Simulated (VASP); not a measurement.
# W4Se9 in VASP: single point with PBE+D3(BJ)

Aim: the single point of W4Se9 with PBE+D3(BJ).

Everything below comes from runs of VASP 6.6.1. Logs are shortened: lines on timing, memory, paths and dates and some standing lists are left out, and cuts for length are marked.

## Step 1: The cell of the first run

The cell holds a slab with vacuum, 13 atoms: a = 6.640 Å, b = 6.640 Å, c = 16.150 Å, α = 90.00°, β = 90.00°, γ = 120.00°.

## Step 2: Single point, PBE+D3(BJ)

Input file INCAR:

```
SYSTEM = W4Se9
  PREC = Accurate
  ENCUT = 400
  EDIFF = 1E-6
  ISMEAR = -1
  SIGMA = 0.05
  LREAL = .False.
  LASPH = .True.
  NELM = 120
  ALGO = Normal
  ISIF = 2
  LWAVE = .False.
  LCHARG = .False.
  GGA = PE
  IVDW = 12
  NBANDS = 67
  GGA_COMPAT = .False.
  NELMDL = -8
```

Input file KPOINTS:

```
regular mesh
0
Gamma
  3 3 1
  0 0 0
```

Input file POSCAR:

```
W4Se9
1.0
    6.6400000000      0.0000000000      0.0000000000
   -3.3200000000      5.7504090000      0.0000000000
    0.0000000000      0.0000000000     16.1500000000
W Se
4 9
Direct
    0.0294786279      0.0206265328      0.1561799381
    0.0294489918      0.5073506945      0.1562463777
    0.5249555508      0.0118264631      0.1572424149
    0.5167102658      0.5075437243      0.1561929412
    0.3580100283      0.1789914422      0.2614560372
    0.3595067156      0.1774896360      0.0519962848
    0.3581419399      0.6776248437      0.2614478019
    0.3594600796      0.6805159424      0.0520544272
    0.8588235756      0.1786125126      0.2614753560
    0.8563050993      0.1774891143      0.0520299690
    0.8586067100      0.6786254682      0.2543574613
    0.8587226101      0.6785626901      0.0556215480
   -0.1438901972      0.6777476176      0.3936680495
```

Potentials or basis: VASP PAW PBE potentials, release 64 (W_sv, Se).

Started as:

```
> cat potpaw_PBE.64/W_sv/POTCAR potpaw_PBE.64/Se/POTCAR > POTCAR
> mpirun -np 1 vasp_std > vasp.out
```

OUTCAR:

```text
SYSTEM = W4Se9
   PREC = Accurate
   ENCUT = 400
   EDIFF = 1E-6
   ISMEAR = -1
   LREAL = .False.
   LASPH = .True.
   NELM = 120
   ISIF = 2
   GGA = PE
   IVDW = 12
   NELMDL = -8
 IVDW          = 12

 ion  position               nearest neighbor table
   1  0.029  0.021  0.156-  11 2.53  10 2.54   6 2.54   5 2.54   9 2.54  12 2.55   2 3.23   4 3.23
                             3 3.32   3 3.32   4 3.41   2 3.41
   2  0.029  0.507  0.156-  11 2.53  10 2.54   8 2.54   7 2.54   9 2.54  12 2.55   1 3.23   4 3.23
                             3 3.32   3 3.32   4 3.41   1 3.41
   3  0.525  0.012  0.157-   6 2.55   8 2.55  10 2.55   9 2.55   5 2.55   7 2.55   4 3.32   1 3.32
                             2 3.32   2 3.32   1 3.32   4 3.32
   4  0.517  0.508  0.156-  11 2.53   6 2.54   8 2.54   5 2.54   7 2.54  12 2.55   1 3.23   2 3.23
                             3 3.32   3 3.32   2 3.41   1 3.41
   5  0.358  0.179  0.261-   4 2.54   1 2.54   3 2.55
   6  0.360  0.177  0.052-   1 2.54   4 2.54   3 2.55
   7  0.358  0.678  0.261-   2 2.54   4 2.54   3 2.55
   8  0.359  0.681  0.052-   2 2.54   4 2.54   3 2.55
   9  0.859  0.179  0.261-   2 2.54   1 2.54   3 2.55
  10  0.856  0.177  0.052-   2 2.54   1 2.54   3 2.55
  11  0.859  0.679  0.254-  13 2.25   4 2.53   2 2.53   1 2.53
  12  0.859  0.679  0.056-   4 2.55   1 2.55   2 2.55
  13  0.856  0.678  0.394-  11 2.25

  LATTYP: Found a hexagonal cell.
 ALAT       =     6.6400000000
 C/A-ratio  =     2.4322289157

  Lattice vectors:

 A1 = (   6.6400000000,   0.0000000000,   0.0000000000)
 A2 = (  -3.3200000000,   5.7504090000,   0.0000000000)
 A3 = (   0.0000000000,   0.0000000000,  16.1500000000)

Analysis of symmetry for initial positions (statically):
=====================================================================
 Subroutine PRICEL returns:
 Original cell was already a primitive cell.

 Routine SETGRP: Setting up the symmetry group for a
 hexagonal supercell.

 Subroutine GETGRP returns: Found  1 space group operations
 (whereof  1 operations were pure point group operations)
 out of a pool of 24 trial point group operations.

The static configuration has the point symmetry C_1 .

Analysis of symmetry for dynamics (positions and initial velocities):
=====================================================================
 Subroutine PRICEL returns:
 Original cell was already a primitive cell.

 Routine SETGRP: Setting up the symmetry group for a
 hexagonal supercell.

 Subroutine GETGRP returns: Found  1 space group operations
 (whereof  1 operations were pure point group operations)
 out of a pool of 24 trial point group operations.

The dynamic configuration has the point symmetry C_1 .

 Subroutine INISYM returns: Found  1 space group operations
 (whereof  1 operations are pure point group operations),
 and found     1 'primitive' translations

----------------------------------------------------------------------------------------

                                     Primitive cell

  volume of cell :     616.6509

  direct lattice vectors                    reciprocal lattice vectors
     6.640000000  0.000000000  0.000000000     0.150602410  0.086950337  0.000000000
    -3.320000000  5.750409000  0.000000000     0.000000000  0.173900674  0.000000000
     0.000000000  0.000000000 16.150000000     0.000000000  0.000000000  0.061919505

  length of vectors
     6.640000000  6.640000276 16.150000000     0.173900681  0.173900674  0.061919505

  position of ions in fractional coordinates (direct lattice)
     0.029478628  0.020626533  0.156179938
     0.029448992  0.507350694  0.156246378
     0.524955551  0.011826463  0.157242415
     0.516710266  0.507543724  0.156192941
     0.358010028  0.178991442  0.261456037
     0.359506716  0.177489636  0.051996285
     0.358141940  0.677624844  0.261447802
     0.359460080  0.680515942  0.052054427
     0.858823576  0.178612513  0.261475356
     0.856305099  0.177489114  0.052029969
     0.858606710  0.678625468  0.254357461
     0.858722610  0.678562690  0.055621548
     0.856109803  0.677747618  0.393668050

  ion indices of the primitive-cell ions
   primitive index   ion index
                 1           1
                 2           2
                 3           3
                 4           4
                 5           5
                 6           6
                 7           7
                 8           8
                 9           9
                10          10
                11          11
                12          12
                13          13

----------------------------------------------------------------------------------------

 KPOINTS: regular mesh

Automatic generation of k-mesh.
 Grid dimensions read from file:
 generate k-points for:    3    3    1

 Generating k-lattice:

  Cartesian coordinates                     Fractional coordinates (reciprocal lattice)
     0.050200803  0.028983446  0.000000000     0.333333333  0.000000000  0.000000000
     0.000000000  0.057966891  0.000000000     0.000000000  0.333333333  0.000000000
     0.000000000  0.000000000  0.061919505     0.000000000  0.000000000  1.000000000

  Length of vectors
     0.057966894  0.057966891  0.061919505

  Shift w.r.t. Gamma in fractional coordinates (k-lattice)
     0.000000000  0.000000000  0.000000000

 Subroutine IBZKPT returns following result:
 ===========================================

 Found      5 irreducible k-points:

 Following reciprocal coordinates:
            Coordinates               Weight
  0.000000  0.000000  0.000000      1.000000
  0.333333  0.000000  0.000000      2.000000
  0.000000  0.333333  0.000000      2.000000
 -0.333333  0.333333  0.000000      2.000000
  0.333333  0.333333  0.000000      2.000000
   k-points           NKPTS =      5   k-points in BZ     NKDIM =      5   number of bands    NBANDS=     67
   number of dos      NEDOS =    301   number of ions     NIONS =     13
   total plane-waves  NPLWV = 248832
   dimension x,y,z NGX =    48 NGY =   48 NGZ =  108
   dimension x,y,z NGXF=    96 NGYF=   96 NGZF=  216
   ions per type =               4   9
   NGX,Y,Z   is equivalent  to a cutoff of  12.02, 12.02, 11.12 a.u.
   NGXF,Y,Z  is equivalent  to a cutoff of  24.04, 24.04, 22.23 a.u.
 SYSTEM =  W4Se9
   PREC   = accura    normal or accurate (medium, high low for compatibility)
   ISTART =      0    job   : 0-new  1-cont  2-samecut
   ICHARG =      2    charge: 1-file 2-atom 10-const
   ISPIN  =      1    spin polarized calculation?
   LNONCOLLINEAR =      F non collinear calculations
   LSORBIT =      F    spin-orbit coupling
   LASPH  =      T    aspherical Exc in radial PAW
   ENCUT  =  400.0 eV  29.40 Ry    5.42 a.u.  10.83 10.83 26.34*2*pi/ulx,y,z
   NELM   =    120;   NELMIN=  2; NELMDL= -8     # of ELM steps
   EDIFF  = 0.1E-05   stopping-criterion for ELM
   LREAL  =      F    real-space projection
   EDIFFG = 0.1E-04   stopping-criterion for IOM
   NSW    =      0    number of steps for IOM
   IBRION =     -1    ionic relax: 0-MD 1-quasi-New 2-CG
   NFREE  =      0    steps in history (QN), initial steepest desc. (CG)
   ISIF   =      2    stress and relaxation
   ISYM   =      2    0-nonsym 1-usesym 2-fastsym
   POTIM  = 0.5000    time-step for ionic-motion
   TEBEG  =    0.0;   TEEND  =   0.0 temperature during run
   PSTRESS=    0.0 pullay stress
   NELECT =     110.0000    total number of electrons
   NUPDOWN=      -1.0000    fix difference up-down
   EMIN   =  10.00;   EMAX   =-10.00  energy-range for DOS
   EFERMI =   0.00;   METHOD = LEGACY
   ISMEAR =    -1;   SIGMA  =   0.05  broadening in eV -4-tet -1-fermi 0-gaus
   EFERMI_NEDOS =   21; number of points for ismear=-14 and -15
   IALGO  =     38    algorithm
   IMIX   =      4    mixing-type and parameters
     AMIX     =   0.40;   BMIX     =  1.00
     AMIX_MAG =   1.60;   BMIX_MAG =  1.00
  volume/ion in A,a.u.               =      47.43       320.11
  Fermi-wavevector in a.u.,A,eV,Ry     =   0.921565  1.741505 11.555182  0.849282
  Thomas-Fermi vector in A             =   2.046995
   LORBIT       =      0    0 simple, 1 ext, 2 COOP (PROOUT), +10 PAW based schemes
   GGA     = PE    functional components
   LHFCALC =     F    Hartree Fock is set to
   AEXX    =    0.0000 exact exchange contribution
   IVDW    =    12    specifies the selected vdW correction
   LEPSILON=     F    determine dielectric tensor
   LRPA    =     F    only Hartree local field effects (RPA)
 non-spin polarized calculation
  energy-cutoff  :      400.00
  volume of cell :      616.65
 maximum number of plane-waves:     11229
 NGX is ok and might be reduce to    48
   NGX = 21   NGY = 21   NGZ = 53

 number of electron     109.9999993 magnetization

 Free energy of the ion-electron system (eV)
  ---------------------------------------------------
  ext. energy  EPLUGINS =         0.00000000
  ---------------------------------------------------
  free energy    TOTEN  =       -88.50344034 eV

  energy without entropy =      -88.50343558  energy(sigma->0) =      -88.50343796

 E-fermi :   0.0444     XC(G=0):  -5.3795

 val. band max:       -0.5538145599   @ k =   0.3333   0.3333   0.0000
 cond. band min:       0.6423560835   @ k =   0.3333   0.3333   0.0000
 fundamental gap:      1.1961706433
 Fermi energy:         0.0444419778

 k-point     1 :       0.0000    0.0000    0.0000
  band No.  band energies     occupation
      1     -74.8065      2.00000
      2     -74.7840      2.00000
      3     -74.7777      2.00000
      4     -74.7770      2.00000
      5     -39.1523      2.00000
      6     -39.1275      2.00000
[... 59 lines left out ...]
     66       2.3210      0.00000
     67       3.1068      0.00000

 k-point     2 :       0.3333    0.0000    0.0000
  band No.  band energies     occupation
      1     -74.8061      2.00000
      2     -74.7833      2.00000
      3     -74.7781      2.00000
      4     -74.7777      2.00000
      5     -39.1215      2.00000
      6     -39.1019      2.00000
[... 59 lines left out ...]
     66       2.4535      0.00000
     67       2.5881      0.00000

 k-point     3 :       0.0000    0.3333    0.0000
  band No.  band energies     occupation
      1     -74.8061      2.00000
      2     -74.7831      2.00000
      3     -74.7789      2.00000
      4     -74.7771      2.00000
      5     -39.1212      2.00000
      6     -39.1024      2.00000
[... 59 lines left out ...]
     66       2.4540      0.00000
     67       2.5909      0.00000

 k-point     4 :      -0.3333    0.3333    0.0000
  band No.  band energies     occupation
      1     -74.8061      2.00000
      2     -74.7831      2.00000
      3     -74.7788      2.00000
      4     -74.7772      2.00000
      5     -39.1213      2.00000
      6     -39.1022      2.00000
[... 59 lines left out ...]
     66       2.4544      0.00000
     67       2.5875      0.00000

 k-point     5 :       0.3333    0.3333    0.0000
  band No.  band energies     occupation
      1     -74.8059      2.00000
      2     -74.7823      2.00000
      3     -74.7797      2.00000
      4     -74.7772      2.00000
      5     -39.0842      2.00000
      6     -39.0825      2.00000
[... 59 lines left out ...]
     66       2.2460      0.00000
     67       2.2668      0.00000

------------------------ aborting loop because EDIFF is reached ----------------------------------------

 Edisp (eV)   -4.37583

 E8    (eV) :    -2.0547

  FORCE on cell =-STRESS in cart. coord.  units (eV):
  Direction    XX          YY          ZZ          XY          YZ          ZX
  --------------------------------------------------------------------------------------
  -------------------------------------------------------------------------------------
  Total      -2.96193    -2.96419     0.42107     0.00475     0.02613     0.05326
  in kB      -7.69567    -7.70153     1.09403     0.01235     0.06789     0.13837
  external pressure =       -4.77 kB  Pullay stress =        0.00 kB

 VOLUME and BASIS-vectors are now :
 -----------------------------------------------------------------------------
  energy-cutoff  :      400.00
  volume of cell :      616.65
      direct lattice vectors                 reciprocal lattice vectors
     6.640000000  0.000000000  0.000000000     0.150602410  0.086950337  0.000000000
    -3.320000000  5.750409000  0.000000000     0.000000000  0.173900674  0.000000000
     0.000000000  0.000000000 16.150000000     0.000000000  0.000000000  0.061919505

 POSITION                                       TOTAL-FORCE (eV/Angst)
 -----------------------------------------------------------------------------------
      0.12726      0.11861      2.52231        -0.001439     -0.005279      0.005824
     -1.48886      2.91747      2.52338        -0.004081      0.005160     -0.002954
      3.44644      0.06801      2.53947         0.006418     -0.004703     -0.004029
      1.74591      2.91858      2.52252        -0.017620     -0.002307     -0.011127
      1.78293      1.02927      4.22252         0.011108     -0.002980      0.041133
      1.79786      1.02064      0.83974        -0.004663      0.005397     -0.039529
      0.12835      3.89662      4.22238         0.001330      0.009503      0.041498
      0.12750      3.91324      0.84068         0.004651     -0.004509     -0.040251
      5.10960      1.02709      4.22283         0.004947      0.005045      0.040691
      5.09660      1.02064      0.84028         0.001661     -0.002143     -0.041795
      3.44811      3.90237      4.10787        -0.006573     -0.006176     -0.000949
      3.44909      3.90201      0.89829        -0.003807     -0.000560     -0.035664
      3.43445      3.89733      6.35774         0.008070      0.003552      0.047152
 -----------------------------------------------------------------------------------
    total drift:                               -0.000330     -0.000464     -0.001224

  FREE ENERGIE OF THE ION-ELECTRON SYSTEM (eV)
  ---------------------------------------------------
  free  energy   TOTEN  =       -92.8792678028 eV

  energy  without entropy=      -92.8792630397  energy(sigma->0) =      -92.87926542
```

Run time: 8.4 min. Hardware: 1 thread of Intel Xeon 6975P-C, shared host; peak memory 0.6 GiB.

Results:

```yaml
Free_energy: -92.8793 eV
Largest_force: 0.048 eV/Å
Band_gap_on_the_k_mesh: 1.20 eV, direct
Dispersion_energy_per_atom: -0.337 eV
```

Forces in eV/Å, atoms in the order of the input:
```
W   -0.001 -0.005  0.006
W   -0.004  0.005 -0.003
W    0.006 -0.005 -0.004
W   -0.018 -0.002 -0.011
Se   0.011 -0.003  0.041
Se  -0.005  0.005 -0.040
Se   0.001  0.010  0.041
Se   0.005 -0.005 -0.040
Se   0.005  0.005  0.041
Se   0.002 -0.002 -0.042
Se  -0.007 -0.006 -0.001
Se  -0.004 -0.001 -0.036
Se   0.008  0.004  0.047
```

Caveat: spin-orbit coupling is left out, which moves the levels of the heavy elements.
